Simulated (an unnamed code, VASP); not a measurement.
ZnS: VASP beside the unnamed code

```
CELL_PARAMETERS angstrom
0.00000 2.37371 2.37371
2.37371 0.00000 2.37371
2.37371 2.37371 0.00000
ATOMIC_POSITIONS crystal
Zn 0.00000 0.00000 0.00000
S 0.25000 0.25000 0.25000
```

Change from the starting cell: volume scaled by 0.72, LAPW.

Alike in both runs: task single point; functional LDA; k mesh 12 × 12 × 12; occupations fermi-dirac, width 0.05 eV; no spin polarisation.

|  | VASP | unnamed code |
| --- | --- | --- |
| version | VASP 6.6.1 | unnamed code |
| potentials or method | VASP PAW LDA potentials, release 64 (Zn, S), cutoff 500 eV | all-electron LAPW, scalar-relativistic |

|  | VASP | unnamed code | unnamed code less VASP |
| --- | --- | --- | --- |
| gap on the k mesh at the Fermi level (eV) | 2.11 | 2.10 | -0.009 |
| pressure (GPa) | 59.7 | 59.0 | -0.71 |

LDA's correlation is that of Perdew and Zunger in VASP and of Perdew and Wang (1992) in the unnamed code. Both programs put the cell under a high pressure, so it lies far from rest at this level. The unnamed code ran all-electron here, and VASP with PAW potentials.

Time and hardware:

|  | VASP | unnamed code |
| --- | --- | --- |
| wall time | not given | 31 s |
| run on | 1 core | 1 thread |
| processor | Intel Xeon 8259CL | Arm Neoverse V1 |
| launch command | `mpirun -np 1 vasp_std > vasp.out` | `dft run input.yaml --threads 1 --pin off --max-ram 2048MiB --backend cpu --events-out ev --progress --plain --runs-dir out` |

Each run was timed once on a shared host, so it is rough. A run may also have computed things that aren't shown. The unnamed code was a development build. These times show the scale of the cost.
